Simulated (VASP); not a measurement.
# MnAs (R-3m) in VASP: single point with PBE

Aim: the single point of MnAs with PBE.

Program: VASP 6.6.1. These are calculated values, not measurements. Logs are shortened: lines on timing, memory, paths and dates and some standing lists are left out, and cuts for length are marked.

### Step 1. The cell of the first run

The typed cell holds 2 atoms: a = 3.651 Å, b = 3.651 Å, c = 3.651 Å, α = 59.91°, β = 59.91°, γ = 59.91°.

The cell was generated, and may not be a known phase.

### Step 2. Single point, PBE, collinear spin, ferromagnetic start

INCAR reads:

```
PREC = Accurate ; ENCUT = 520
EDIFF = 1E-6 ; ISMEAR = 0
SIGMA = 0.2 ; LREAL = False
LASPH = True ; NELM = 150
ALGO = Normal ; ISIF = 2
LWAVE = False ; LCHARG = False
ISPIN = 2 ; MAGMOM = 4 0
LORBIT = 11 ; LMAXMIX = 4
GGA = PE ; NBANDS = 20
```

KPOINTS reads:

```
regular mesh
0
Gamma
  7 7 7
```

POSCAR reads:

```
MnAs
1.0
    1.8231283769      1.0525836592      2.9832664082
   -1.8231283769      1.0525836592      2.9832664082
    0.0000000000     -2.1051673183      2.9832664082
Mn As
1 1
Direct
    0.5000000000      0.5000000000      0.5000000000
    0.0000000000      0.0000000000      0.0000000000
```

Potentials or basis: VASP PAW PBE potentials, release 64 (Mn_pv, As).

On the command line:

```sh
$ cat potpaw_PBE.64/Mn_pv/POTCAR potpaw_PBE.64/As/POTCAR > POTCAR
$ mpirun -np 1 vasp_std > vasp.out
```

OUTCAR:

```text
PREC = Accurate
   ENCUT = 520
   EDIFF = 1E-6
   ISMEAR = 0
   LREAL = False
   LASPH = True
   NELM = 150
   ISIF = 2
   ISPIN = 2
   LORBIT = 11
   GGA = PE

 ion  position               nearest neighbor table
   1  0.500  0.500  0.500-   2 2.58   2 2.58   2 2.58   2 2.58   2 2.58   2 2.58
   2  0.000  0.000  0.000-   1 2.58   1 2.58   1 2.58   1 2.58   1 2.58   1 2.58

  LATTYP: Found a trigonal (rhomboedric) cell.
 ALAT       =     3.6512474444
 COS(alpha) =     0.5013659112

  Lattice vectors:

 A1 = (   1.8231283769,   1.0525836592,   2.9832664082)
 A2 = (  -1.8231283769,   1.0525836592,   2.9832664082)
 A3 = (   0.0000000000,  -2.1051673183,   2.9832664082)

Analysis of symmetry for initial positions (statically):
=====================================================================
 Subroutine PRICEL returns:
 Original cell was already a primitive cell.

 Routine SETGRP: Setting up the symmetry group for a
 trigonal (rhombohedral) supercell.

 Subroutine GETGRP returns: Found 12 space group operations
 (whereof 12 operations were pure point group operations)
 out of a pool of 12 trial point group operations.

The static configuration has the point symmetry D_3d.

Analysis of symmetry for dynamics (positions and initial velocities):
=====================================================================
 Subroutine PRICEL returns:
 Original cell was already a primitive cell.

 Routine SETGRP: Setting up the symmetry group for a
 trigonal (rhombohedral) supercell.

 Subroutine GETGRP returns: Found 12 space group operations
 (whereof 12 operations were pure point group operations)
 out of a pool of 12 trial point group operations.

The dynamic configuration has the point symmetry D_3d.

Analysis of structural, dynamic, and magnetic symmetry:
=====================================================================
 Subroutine PRICEL returns:
 Original cell was already a primitive cell.

 Routine SETGRP: Setting up the symmetry group for a
 trigonal (rhombohedral) supercell.

 Subroutine GETGRP returns: Found 12 space group operations
 (whereof 12 operations were pure point group operations)
 out of a pool of 12 trial point group operations.

The overall configuration has the point symmetry D_3d.

 Subroutine INISYM returns: Found 12 space group operations
 (whereof 12 operations are pure point group operations),
 and found     1 'primitive' translations

----------------------------------------------------------------------------------------

                                     Primitive cell

  volume of cell :      34.3492

  direct lattice vectors                    reciprocal lattice vectors
     1.823128377  1.052583659  2.983266408     0.274253863  0.158340542  0.111734350
    -1.823128377  1.052583659  2.983266408    -0.274253863  0.158340542  0.111734350
     0.000000000 -2.105167318  2.983266408     0.000000000 -0.316681083  0.111734350

  length of vectors
     3.651247444  3.651247444  3.651247444     0.335814641  0.335814641  0.335814642

  position of ions in fractional coordinates (direct lattice)
     0.500000000  0.500000000  0.500000000
     0.000000000  0.000000000  0.000000000

  ion indices of the primitive-cell ions
   primitive index   ion index
                 1           1
                 2           2

----------------------------------------------------------------------------------------

 KPOINTS: regular mesh

Automatic generation of k-mesh.
 Grid dimensions read from file:
 generate k-points for:    7    7    7

 Generating k-lattice:

  Cartesian coordinates                     Fractional coordinates (reciprocal lattice)
     0.039179123  0.022620077  0.015962050     0.142857143  0.000000000 -0.000000000
    -0.039179123  0.022620077  0.015962050     0.000000000  0.142857143 -0.000000000
     0.000000000 -0.045240155  0.015962050    -0.000000000 -0.000000000  0.142857143

  Length of vectors
     0.047973520  0.047973520  0.047973520

  Shift w.r.t. Gamma in fractional coordinates (k-lattice)
     0.000000000  0.000000000  0.000000000

 Subroutine IBZKPT returns following result:
 ===========================================

 Found     44 irreducible k-points:

 Following reciprocal coordinates:
            Coordinates               Weight
  0.000000  0.000000  0.000000      1.000000
  0.142857  0.000000  0.000000      6.000000
  0.285714 -0.000000 -0.000000      6.000000
  0.428571  0.000000  0.000000      6.000000
  0.142857  0.142857  0.000000      6.000000
  0.285714  0.142857  0.000000     12.000000
[... 16 lines left out ...]
  0.285714  0.285714  0.142857      6.000000
  0.428571  0.285714  0.142857     12.000000
 [... further k-points ...]
   k-points           NKPTS =     44   k-points in BZ     NKDIM =     44   number of bands    NBANDS=     20
   number of dos      NEDOS =    301   number of ions     NIONS =      2
   total plane-waves  NPLWV =  21952
   dimension x,y,z NGX =    28 NGY =   28 NGZ =   28
   dimension x,y,z NGXF=    56 NGYF=   56 NGZF=   56
   ions per type =               1   1
   NGX,Y,Z   is equivalent  to a cutoff of  12.75, 12.75, 12.75 a.u.
   NGXF,Y,Z  is equivalent  to a cutoff of  25.50, 25.50, 25.50 a.u.
 SYSTEM =  unknown system
   PREC   = accura    normal or accurate (medium, high low for compatibility)
   ISTART =      0    job   : 0-new  1-cont  2-samecut
   ICHARG =      2    charge: 1-file 2-atom 10-const
   ISPIN  =      2    spin polarized calculation?
   LNONCOLLINEAR =      F non collinear calculations
   LSORBIT =      F    spin-orbit coupling
   LASPH  =      T    aspherical Exc in radial PAW
   ENCUT  =  520.0 eV  38.22 Ry    6.18 a.u.   6.79  6.79  6.79*2*pi/ulx,y,z
   NELM   =    150;   NELMIN=  2; NELMDL= -5     # of ELM steps
   EDIFF  = 0.1E-05   stopping-criterion for ELM
   LREAL  =      F    real-space projection
   EDIFFG = 0.1E-04   stopping-criterion for IOM
   NSW    =      0    number of steps for IOM
   IBRION =     -1    ionic relax: 0-MD 1-quasi-New 2-CG
   NFREE  =      0    steps in history (QN), initial steepest desc. (CG)
   ISIF   =      2    stress and relaxation
   ISYM   =      2    0-nonsym 1-usesym 2-fastsym
   POTIM  = 0.5000    time-step for ionic-motion
   TEBEG  =    0.0;   TEEND  =   0.0 temperature during run
   PSTRESS=    0.0 pullay stress
   NELECT =      18.0000    total number of electrons
   NUPDOWN=      -1.0000    fix difference up-down
   EMIN   =  10.00;   EMAX   =-10.00  energy-range for DOS
   EFERMI =   0.00;   METHOD = LEGACY
   ISMEAR =     0;   SIGMA  =   0.20  broadening in eV -4-tet -1-fermi 0-gaus
   EFERMI_NEDOS =   21; number of points for ismear=-14 and -15
   IALGO  =     38    algorithm
   IMIX   =      4    mixing-type and parameters
     AMIX     =   0.40;   BMIX     =  1.00
     AMIX_MAG =   1.60;   BMIX_MAG =  1.00
  volume/ion in A,a.u.               =      17.17       115.90
  Fermi-wavevector in a.u.,A,eV,Ry     =   1.319856  2.494167 23.701626  1.742020
  Thomas-Fermi vector in A             =   2.449724
   LORBIT       =     11    0 simple, 1 ext, 2 COOP (PROOUT), +10 PAW based schemes
   GGA     = PE    functional components
   LHFCALC =     F    Hartree Fock is set to
   AEXX    =    0.0000 exact exchange contribution
   IVDW    =     0    specifies the selected vdW correction
   LEPSILON=     F    determine dielectric tensor
   LRPA    =     F    only Hartree local field effects (RPA)
 spin polarized calculation
 Gauss-broadening in eV      SIGMA  =   0.20
  energy-cutoff  :      520.00
  volume of cell :       34.35
 maximum number of plane-waves:       941
   NGX = 13   NGY = 13   NGZ = 13

 number of electron      17.9999998 magnetization       3.6636675

 Free energy of the ion-electron system (eV)
  ---------------------------------------------------
  ext. energy  EPLUGINS =         0.00000000
  ---------------------------------------------------
  free energy    TOTEN  =       -13.86902739 eV

  energy without entropy =      -13.85475656  energy(sigma->0) =      -13.86189198

 E-fermi :   6.7784     XC(G=0): -11.1300

 val. band max:        6.7304678887   @ k =   0.2857   0.2857   0.0000
 cond. band min:       6.7969860178   @ k =   0.0000   0.0000   0.0000
 fundamental gap:      0.0665181291
 Fermi energy:         6.7784309512

 spin component 1

 k-point     1 :       0.0000    0.0000    0.0000
  band No.  band energies     occupation
      1     -43.4544      1.00000
      2     -43.4541      1.00000
      3     -43.4541      1.00000
      4      -6.3590      1.00000
      5       3.6670      1.00000
      6       3.6728      1.00000
[... 12 lines left out ...]
     19      19.2072      0.00000
     20      19.2072      0.00000

 k-point     2 :       0.1429    0.0000    0.0000
  band No.  band energies     occupation
      1     -43.4560      1.00000
      2     -43.4545      1.00000
      3     -43.4543      1.00000
      4      -6.0709      1.00000
      5       3.4025      1.00000
      6       3.5683      1.00000
[... 12 lines left out ...]
     19      18.1308      0.00000
     20      20.3278      0.00000

 k-point     3 :       0.2857   -0.0000   -0.0000
  band No.  band energies     occupation
      1     -43.4602      1.00000
      2     -43.4550      1.00000
      3     -43.4547      1.00000
      4      -5.2717      1.00000
      5       2.0848      1.00000
      6       3.0608      1.00000
[... 12 lines left out ...]
     19      18.8266      0.00000
     20      24.3045      0.00000

 k-point     4 :       0.4286    0.0000    0.0000
  band No.  band energies     occupation
      1     -43.4636      1.00000
      2     -43.4553      1.00000
      3     -43.4551      1.00000
      4      -4.3136      1.00000
      5       0.4147      1.00000
      6       2.7144      1.00000
[... 429 lines left out ...]
 k-point    23 :       0.2857    0.2857    0.1429
  band No.  band energies     occupation
      1     -43.4591      1.00000
      2     -43.4555      1.00000
      3     -43.4552      1.00000
      4      -5.3735      1.00000
      5       2.3790      1.00000
      6       3.1459      1.00000
[... 12 lines left out ...]
     19      20.2960      0.00000
     20      23.3112      0.00000

 k-point    24 :       0.4286    0.2857    0.1429
  band No.  band energies     occupation
      1     -43.4607      1.00000
      2     -43.4574      1.00000
      3     -43.4556      1.00000
      4      -4.7199      1.00000
      5       1.7278      1.00000
      6       2.8767      1.00000
[... 12 lines left out ...]
     19      22.9341      0.00000
     20      23.9057      0.00000

 [... further k-points ...]

 spin component 2

 k-point     1 :       0.0000    0.0000    0.0000
  band No.  band energies     occupation
      1     -39.6447      1.00000
      2     -39.6437      1.00000
      3     -39.6437      1.00000
      4      -6.2936      1.00000
      5       6.7970      0.44781
      6       6.7970      0.44781
[... 12 lines left out ...]
     19      20.4364      0.00000
     20      20.4364      0.00000

 k-point     2 :       0.1429    0.0000    0.0000
  band No.  band energies     occupation
      1     -39.6463      1.00000
      2     -39.6447      1.00000
      3     -39.6439      1.00000
      4      -6.0152      1.00000
      5       5.3308      1.00000
      6       5.8349      1.00000
[... 12 lines left out ...]
     19      18.7434      0.00000
     20      21.1333      0.00000

 k-point     3 :       0.2857   -0.0000   -0.0000
  band No.  band energies     occupation
      1     -39.6518      1.00000
      2     -39.6452      1.00000
      3     -39.6444      1.00000
      4      -5.2511      1.00000
      5       2.8170      1.00000
      6       4.8855      1.00000
[... 12 lines left out ...]
     19      19.4120      0.00000
     20      24.5555      0.00000

 k-point     4 :       0.4286    0.0000    0.0000
  band No.  band energies     occupation
      1     -39.6563      1.00000
      2     -39.6457      1.00000
      3     -39.6448      1.00000
      4      -4.3643      1.00000
      5       0.9419      1.00000
      6       4.3798      1.00000
[... 429 lines left out ...]
 k-point    23 :       0.2857    0.2857    0.1429
  band No.  band energies     occupation
      1     -39.6508      1.00000
      2     -39.6453      1.00000
      3     -39.6451      1.00000
      4      -5.3427      1.00000
      5       3.3621      1.00000
      6       4.9029      1.00000
[... 12 lines left out ...]
     19      20.9390      0.00000
     20      23.7175      0.00000

 k-point    24 :       0.4286    0.2857    0.1429
  band No.  band energies     occupation
      1     -39.6528      1.00000
      2     -39.6481      1.00000
      3     -39.6455      1.00000
      4      -4.7136      1.00000
      5       2.4636      1.00000
      6       4.1914      1.00000
[... 12 lines left out ...]
     19      23.1889      0.00000
     20      24.6299      0.00000

 [... further k-points ...]

------------------------ aborting loop because EDIFF is reached ----------------------------------------

  FORCE on cell =-STRESS in cart. coord.  units (eV):
  Direction    XX          YY          ZZ          XY          YZ          ZX
  --------------------------------------------------------------------------------------
  -------------------------------------------------------------------------------------
  Total        0.0695662      0.0695662      0.0412419      0.0000000      0.0000000      0.0000000
  in kB        3.2448291      3.2448291      1.9236749      0.0000000      0.0000000      0.0000000
  external PRESSURE =       2.8044444 kB  Pullay stress =       0.0000000 kB

 VOLUME and BASIS-vectors are now :
 -----------------------------------------------------------------------------
  energy-cutoff  :      520.00
  volume of cell :       34.35
      direct lattice vectors                 reciprocal lattice vectors
     1.823128377  1.052583659  2.983266408     0.274253863  0.158340542  0.111734350
    -1.823128377  1.052583659  2.983266408    -0.274253863  0.158340542  0.111734350
     0.000000000 -2.105167318  2.983266408     0.000000000 -0.316681083  0.111734350

 POSITION                                       TOTAL-FORCE (eV/Angst)
 -----------------------------------------------------------------------------------
      0.00000      0.00000      4.47490         0.000000      0.000000      0.000000
      0.00000      0.00000      0.00000         0.000000     -0.000000     -0.000000
 -----------------------------------------------------------------------------------
    total drift:                               -0.000000     -0.000000      0.000000

  FREE ENERGIE OF THE ION-ELECTRON SYSTEM (eV)
  ---------------------------------------------------
  free  energy   TOTEN  =       -13.8690273883 eV

  energy  without entropy=      -13.8547565642  energy(sigma->0) =      -13.86189198

 total charge

# of ion       s       p       d       tot
------------------------------------------
    1        0.284   6.212   5.011  11.507
    2        1.232   1.535   0.043   2.810
--------------------------------------------------
tot          1.516   7.747   5.054  14.317

 magnetization (x)

# of ion       s       p       d       tot
------------------------------------------
    1        0.069   0.033   3.520   3.621
    2        0.016  -0.125   0.013  -0.096
--------------------------------------------------
tot          0.085  -0.092   3.533   3.525
```

Wall time 55 s (1 thread of Intel Xeon Platinum 8259CL at 2.50GHz (Skylake/Cascade Lake), shared host); peak memory 0.2 GiB.

What came out:

```
Free energy                                           : -13.8690 eV
Pressure                                              : 0.3 GPa
Net moment                                            : 3.66 μB per cell
Site moments                                          : Mn +3.62; As -0.10 μB
Valence electrons inside the program's atomic spheres : Mn 11.51; As 2.81
```

Stress tensor (GPa, compression positive):
```
0.32 0.00 0.00
0.00 0.32 0.00
0.00 0.00 0.19
```

Caveat: a cell with one magnetic atom can't hold antiferromagnetic order, which such compounds often take.
